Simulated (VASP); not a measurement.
# HPbNO4 (P2_1/m) in VASP: further runs, part 2 of 2

VASP 6.6.1. Earlier steps stand in the parts before.

## (3) Single point, r2SCAN

This run uses another cell than the first one, of 14.22 Å³/atom.

Input file POSCAR:

```
HPbNO4
1.0
    6.8135183044      0.0000000000     -0.1205529256
    0.0000000000      4.1080258219      0.0000000000
   -3.4653230624      0.0000000000      7.1736290556
H Pb N O
2 2 2 8
Direct
    0.2207625066      0.7500000000      0.5039744342
    0.7792374934      0.2500000000      0.4960255658
    0.2984680683      0.2500000000      0.2794458226
    0.7015319317      0.7500000000      0.7205541774
    0.2200752908      0.7500000000      0.8370686345
    0.7799247092      0.2500000000      0.1629313655
    0.3284108632      0.7500000000      0.4547642497
    0.4139432620      0.7500000000      0.8673647249
    0.1697592806      0.7500000000      0.9714100398
    0.0667505583      0.7500000000      0.6701228078
    0.6715891368      0.2500000000      0.5452357503
    0.5860567380      0.2500000000      0.1326352751
    0.8302407194      0.2500000000      0.0285899602
    0.9332494417      0.2500000000      0.3298771922
```

Input file INCAR.step1:

```
  PREC = Accurate
  ENCUT = 520
  ISMEAR = -1
  SIGMA = 0.05
  LREAL = F
  LASPH = T
  NELM = 60
  NBANDS = 57
  GGA = PE
  ALGO = Normal
  EDIFF = 1E-4
  LWAVE = T
  LCHARG = F
```

Input file INCAR.step2:

```
  PREC = Accurate
  ENCUT = 520
  EDIFF = 1E-6
  ISMEAR = -1
  SIGMA = 0.05
  LREAL = F
  LASPH = T
  NELM = 60
  ALGO = Normal
  ISIF = 2
  LWAVE = F
  LCHARG = T
  METAGGA = R2SCAN
  LMIXTAU = T
  LELF = T
  LVHAR = T
  NBANDS = 57
  ISTART = 1
```

Input file KPOINTS:

```
Automatic mesh
0
Gamma
  3 5 3
```

Potentials or basis: VASP PAW PBE potentials, release 64 (H, Pb_d, N, O).

On the command line:

```console
cat potpaw_PBE.64/H/POTCAR potpaw_PBE.64/Pb_d/POTCAR potpaw_PBE.64/N/POTCAR potpaw_PBE.64/O/POTCAR > POTCAR
cp INCAR.step1 INCAR
mpirun -np 1 vasp_std > vasp.out
cp INCAR.step2 INCAR
mpirun -np 1 vasp_std > vasp.out
```

OUTCAR:

```text
PREC = Accurate
   ENCUT = 520
   EDIFF = 1E-6
   ISMEAR = -1
   LREAL = F
   LASPH = T
   NELM = 60
   ISIF = 2
   METAGGA = R2SCAN
   ISTART = 1

 ion  position               nearest neighbor table
   1  0.221  0.750  0.504-   7 0.98
   2  0.779  0.250  0.496-  11 0.98
   3  0.298  0.250  0.279-   7 2.44   7 2.44  11 2.47  14 2.69  12 2.70  13 2.90   9 3.01   9 3.01
                             4 3.93   4 3.93
   4  0.702  0.750  0.721-  11 2.44  11 2.44   7 2.47  10 2.69   8 2.70   9 2.90  13 3.01  13 3.01
                             3 3.93   3 3.93
   5  0.220  0.750  0.837-   8 1.23   9 1.26  10 1.27
   6  0.780  0.250  0.163-  12 1.23  13 1.26  14 1.27
   7  0.328  0.750  0.455-   1 0.98   3 2.44   3 2.44   4 2.47
   8  0.414  0.750  0.867-   5 1.23   4 2.70
   9  0.170  0.750  0.971-   5 1.26   4 2.90   3 3.01   3 3.01
  10  0.067  0.750  0.670-   5 1.27   4 2.69
  11  0.672  0.250  0.545-   2 0.98   4 2.44   4 2.44   3 2.47
  12  0.586  0.250  0.133-   6 1.23   3 2.70
  13  0.830  0.250  0.029-   6 1.26   3 2.90   4 3.01   4 3.01
[... 1098 lines left out ...]

  FORCE on cell =-STRESS in cart. coord.  units (eV):
  Direction    XX          YY          ZZ          XY          YZ          ZX
  --------------------------------------------------------------------------------------
  -------------------------------------------------------------------------------------
  Total        2.3273444     -0.1681144      1.6565219      0.0000000      0.0000000      0.0045547
  in kB       18.7307674     -1.3530065     13.3319015      0.0000000      0.0000000      0.0366564
  external PRESSURE =      10.2365541 kB  Pullay stress =       0.0000000 kB

 VOLUME and BASIS-vectors are now :
 -----------------------------------------------------------------------------
  energy-cutoff  :      520.00
  volume of cell :      199.07
      direct lattice vectors                 reciprocal lattice vectors
     6.813518304  0.000000000 -0.120552926     0.148032277  0.000000000  0.071509087
     0.000000000  4.108025822  0.000000000     0.000000000  0.243425929  0.000000000
    -3.465323062  0.000000000  7.173629056     0.002487684  0.000000000  0.140601169

 POSITION                                       TOTAL-FORCE (eV/Angst)
 -----------------------------------------------------------------------------------
     -0.24226      3.08102      3.58871        -0.149639     -0.000000      0.062171
      3.59046      1.02701      3.46436         0.149639     -0.000000     -0.062171
      1.06525      1.02701      1.96866         0.015444      0.000000     -0.041200
      2.28295      3.08102      5.08442        -0.015444     -0.000000      0.041200
     -1.40123      3.08102      5.97829        -0.139584     -0.000000     -0.006979
      4.74942      1.02701      1.07479         0.139584     -0.000000      0.006979
      0.66173      3.08102      3.22272         0.104069     -0.000000     -0.037210
     -0.18529      3.08102      6.17225         0.679611      0.000000      0.095406
     -2.20959      3.08102      6.94807        -0.330481     -0.000000      0.391033
     -1.86739      3.08102      4.79917        -0.175593     -0.000000     -0.481497
      2.68647      1.02701      3.83036        -0.104069     -0.000000      0.037210
      3.53348      1.02701      0.88083        -0.679611     -0.000000     -0.095406
      5.55779      1.02701      0.10501         0.330481     -0.000000     -0.391033
      5.21558      1.02701      2.25391         0.175593     -0.000000      0.481497
 -----------------------------------------------------------------------------------
    total drift:                                0.000000     -0.000000     -0.000000

  FREE ENERGIE OF THE ION-ELECTRON SYSTEM (eV)
  ---------------------------------------------------
  free  energy   TOTEN  =      -196.4613738409 eV

  energy  without entropy=     -196.4613738409  energy(sigma->0) =     -196.46137384
```

OSZICAR.step1:

```text
N       E                     dE             d eps       ncg     rms          rms(c)
DAV:   1     0.107604004100E+04    0.10760E+04   -0.43212E+04  1710   0.162E+03
DAV:   2     0.793568116489E+02   -0.99668E+03   -0.93635E+03  1926   0.446E+02
DAV:   3    -0.810309902612E+02   -0.16039E+03   -0.15604E+03  2073   0.203E+02
DAV:   4    -0.902938823524E+02   -0.92629E+01   -0.91726E+01  2228   0.540E+01
DAV:   5    -0.906879832939E+02   -0.39410E+00   -0.39354E+00  2436   0.104E+01    0.210E+01
DAV:   6    -0.810226924706E+02    0.96653E+01   -0.36495E+01  2443   0.325E+01    0.825E+00
DAV:   7    -0.810593897138E+02   -0.36697E-01   -0.42273E+00  2065   0.954E+00    0.501E+00
DAV:   8    -0.810276395823E+02    0.31750E-01   -0.10994E+00  2300   0.572E+00    0.160E+00
DAV:   9    -0.809828223297E+02    0.44817E-01   -0.17350E-01  2372   0.277E+00    0.492E-01
DAV:  10    -0.809885563951E+02   -0.57341E-02   -0.52457E-02  2220   0.107E+00    0.270E-01
DAV:  11    -0.809889329660E+02   -0.37657E-03   -0.42653E-03  2380   0.478E-01    0.811E-02
DAV:  12    -0.809893437471E+02   -0.41078E-03   -0.72127E-04  1924   0.140E-01    0.316E-02
DAV:  13    -0.809894089435E+02   -0.65196E-04   -0.83443E-05  1460   0.554E-02
   1 F= -.80989409E+02 E0= -.80989409E+02  d E =-.628260E-10
```

Run time: 6.3 min. Hardware: 1 thread of Intel Xeon 6975P-C (Granite Rapids), shared host; peak memory 0.44 GiB.

Results:

| Property | Result |
| --- | --- |
| Free energy | -196.4614 eV |
| Pressure | 1.0 GPa |
| Largest force | 0.686 eV/Å |
| Band gap on the k mesh | 3.47 eV (least direct gap 3.65 eV) |

Forces on the atoms (eV/Å):
```
H   -0.150  0.000  0.062
H    0.150  0.000 -0.062
Pb   0.015  0.000 -0.041
Pb  -0.015  0.000  0.041
N   -0.140  0.000 -0.007
N    0.140  0.000  0.007
O    0.104  0.000 -0.037
O    0.680  0.000  0.095
O   -0.330  0.000  0.391
O   -0.176  0.000 -0.481
O   -0.104  0.000  0.037
O   -0.680  0.000 -0.095
O    0.330  0.000 -0.391
O    0.176  0.000  0.481
```

Stress tensor (GPa, compression positive):
```
 1.87  0.00  0.00
 0.00 -0.14  0.00
 0.00  0.00  1.33
```

Caveat: the standard files for N, O and F lose accuracy on very short bonds; the PAW data sets were made with another functional, which shifts forces and pressure a little; spin-orbit coupling is left out, which moves the levels of the heavy elements. A k mesh can miss the band edges.

## (4) Single point, RPBE

This run uses another cell than the first one, of 15.07 Å³/atom.

Input file INCAR:

```
PREC = Accurate ; ENCUT = 520
EDIFF = 1E-6 ; ISMEAR = -1
SIGMA = 0.05 ; LREAL = F
LASPH = T ; NELM = 80
ALGO = Normal ; ISIF = 2
LWAVE = F ; LCHARG = F
GGA = RP ; NBANDS = 57
```

Input file KPOINTS:

```
Automatic mesh
0
Gamma
  5 6 4
```

Input file POSCAR:

```
HPbNO4
1.0
    6.8587600000      0.0000000000     -0.0149100000
    0.0000000000      4.2286500000      0.0000000000
   -3.3751900000      0.0000000000      7.2819400000
H Pb N O
2 2 2 8
Direct
    0.2254900000      0.7500000000      0.5073000000
    0.7745100000      0.2500000000      0.4927000000
    0.3022900000      0.2500000000      0.2849400000
    0.6977100000      0.7500000000      0.7150600000
    0.2148400000      0.7500000000      0.8356700000
    0.7851600000      0.2500000000      0.1643300000
    0.3307800000      0.7500000000      0.4533800000
    0.4090900000      0.7500000000      0.8690100000
    0.1550800000      0.7500000000      0.9653700000
    0.0708300000      0.7500000000      0.6695500000
    0.6692200000      0.2500000000      0.5466100000
    0.5909100000      0.2500000000      0.1309900000
    0.8449200000      0.2500000000      0.0346300000
    0.9291700000      0.2500000000      0.3304500000
```

Potentials or basis: VASP PAW PBE potentials, release 64 (H, Pb_d, N, O).

On the command line:

```console
cat potpaw_PBE.64/H/POTCAR potpaw_PBE.64/Pb_d/POTCAR potpaw_PBE.64/N/POTCAR potpaw_PBE.64/O/POTCAR > POTCAR
mpirun -np 1 vasp_std > vasp.out
```

OUTCAR:

```text
PREC = Accurate
   ENCUT = 520
   EDIFF = 1E-6
   ISMEAR = -1
   LREAL = F
   LASPH = T
   NELM = 80
   ISIF = 2
   GGA = RP

 ion  position               nearest neighbor table
   1  0.225  0.750  0.507-   7 0.99
   2  0.775  0.250  0.493-  11 0.99
   3  0.302  0.250  0.285-   7 2.47   7 2.47  11 2.51  14 2.73  12 2.74  13 2.92   4 3.98   4 3.98

   4  0.698  0.750  0.715-  11 2.47  11 2.47   7 2.51  10 2.73   8 2.74   9 2.92   3 3.98   3 3.98

[... 1662 lines left out ...]
  energy-cutoff  :      520.00
  volume of cell :      210.99
      direct lattice vectors                 reciprocal lattice vectors
     6.858760000  0.000000000 -0.014910000     0.145946003  0.000000000  0.067646189
     0.000000000  4.228650000  0.000000000     0.000000000  0.236482092  0.000000000
    -3.375190000  0.000000000  7.281940000     0.000298829  0.000000000  0.137464550

 POSITION                                       TOTAL-FORCE (eV/Angst)
 -----------------------------------------------------------------------------------
     -0.16565      3.17149      3.69077         0.037393      0.000000     -0.030365
      3.64922      1.05716      3.57626        -0.035185      0.000000      0.029304
      1.11161      1.05716      2.07041         0.007162      0.000000     -0.070853
      2.37196      3.17149      5.19662        -0.007044      0.000000      0.070570
     -1.34701      3.17149      6.08210        -0.112662      0.000000     -0.050270
      4.83058      1.05716      1.18493         0.112587      0.000000      0.050395
      0.73850      3.17149      3.29655        -0.087746      0.000000      0.017063
     -0.12722      3.17149      6.32198         0.715037      0.000000      0.141940
     -2.19465      3.17149      7.02745        -0.408364      0.000000      0.467588
     -1.77405      3.17149      4.87457        -0.186986      0.000000     -0.556174
      2.74511      1.05716      3.97040         0.085390      0.000000     -0.015596
      3.61079      1.05716      0.94505        -0.714977      0.000000     -0.141979
      5.67822      1.05716      0.23958         0.408393      0.000000     -0.467694
      5.25762      1.05716      2.39246         0.187001      0.000000      0.556071
 -----------------------------------------------------------------------------------
    total drift:                                0.000054     -0.000000      0.000007

  FREE ENERGIE OF THE ION-ELECTRON SYSTEM (eV)
  ---------------------------------------------------
  free  energy   TOTEN  =       -77.4793437090 eV

  energy  without entropy=      -77.4793437089  energy(sigma->0) =      -77.47934371
```

It took 12 min on 1 thread of Intel Xeon 8481C, shared host; peak memory 0.59 GiB.

What came out:

```yaml
Free_energy: -77.4793 eV
Pressure: 3.1 GPa
Largest_force: 0.729 eV/Å
Band_gap_on_the_k_mesh: 3.14 eV (least direct gap 3.34 eV)
```

Forces in eV/Å, atoms in the order of the input:
```
H    0.037  0.000 -0.030
H   -0.035  0.000  0.029
Pb   0.007  0.000 -0.071
Pb  -0.007  0.000  0.071
N   -0.113  0.000 -0.050
N    0.113  0.000  0.050
O   -0.088  0.000  0.017
O    0.715  0.000  0.142
O   -0.408  0.000  0.468
O   -0.187  0.000 -0.556
O    0.085  0.000 -0.016
O   -0.715  0.000 -0.142
O    0.408  0.000 -0.468
O    0.187  0.000  0.556
```

Caveat: the standard files for N, O and F lose accuracy on very short bonds; the cell stands under pressure; the PAW data sets were made with another functional, which shifts forces and pressure a little; spin-orbit coupling is left out, which moves the levels of the heavy elements.

## (5) Overview

```csv
level,potentials or basis,cell,k mesh,cutoff (eV),gap on the mesh (eV),pressure (GPa),largest force (eV/Å)
PBE+D3(BJ),"VASP PAW PBE potentials, release 64 (H_h, Pb_d, N_h, O_h)","a = 6.889, b = 4.161, c = 7.922 Å, angles 90.0, 115.1, 90.0°, 14 atoms, atomic positions A",3 × 5 × 3,1340,3.08,-0.2,0.02
r2SCAN,"VASP PAW PBE potentials, release 64 (H, Pb_d, N, O)","a = 6.815, b = 4.108, c = 7.967 Å, angles 90.0, 116.8, 90.0°, 14 atoms, atomic positions B",3 × 5 × 3,520,3.47,1.0,0.69
RPBE,"VASP PAW PBE potentials, release 64 (H, Pb_d, N, O)","a = 6.859, b = 4.229, c = 8.026 Å, angles 90.0, 115.0, 90.0°, 14 atoms, atomic positions C",5 × 6 × 4,520,3.14,3.1,0.73
```

Alike in all rows: task single point; no spin polarisation; smearing fermi-dirac 0.05 eV.

Caveats: spin-orbit coupling is left out, which moves the levels of the heavy elements; the standard files for N, O and F lose accuracy on very short bonds (at least some runs); the PAW data sets were made with another functional, which shifts forces and pressure a little (at least some runs); the cell stands under pressure (at least some runs).

Absolute energies hang on the potentials; compare differences alone.
